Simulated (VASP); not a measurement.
A run of VASP 6.6.1:

File INCAR:

```
ALGO = Normal ; EDIFF = 1E-6
EDIFFG = -0.002 ; ENCUT = 600
GGA = PS ; IBRION = 2
ISIF = 3 ; ISMEAR = -1
LASPH = T ; LCHARG = F
LREAL = F ; LWAVE = F
NELM = 80 ; NSW = 100
PREC = Accurate ; SIGMA = 0.08
```

KPOINTS

```
k-points
0
Gamma
  12 12 12
```

File POSCAR:

```
YTe
1.0
    0.0000000000      3.0400000000      3.0400000000
    3.0400000000      0.0000000000      3.0400000000
    3.0400000000      3.0400000000      0.0000000000
Y Te
1 1
Direct
    0.5000000000      0.5000000000      0.5000000000
    0.0000000000      0.0000000000      0.0000000000
```

Potentials or basis: VASP PAW PBE potentials, release 64 (Y_sv, Te).

Run with:

```console
$ cat potpaw_PBE.64/Y_sv/POTCAR potpaw_PBE.64/Te/POTCAR > POTCAR
$ mpirun -np 1 vasp_std > vasp.out
```

Hardware: 1 thread of Intel Xeon 8259CL, with other jobs on the host.

Problem. How long does it take, and how much memory?

Solution. It took 3.5 min on 1 thread of Intel Xeon 8259CL, on a shared host, peak memory 0.28 GiB. Counts: scf iterations 25, k points 72, ion steps 3.
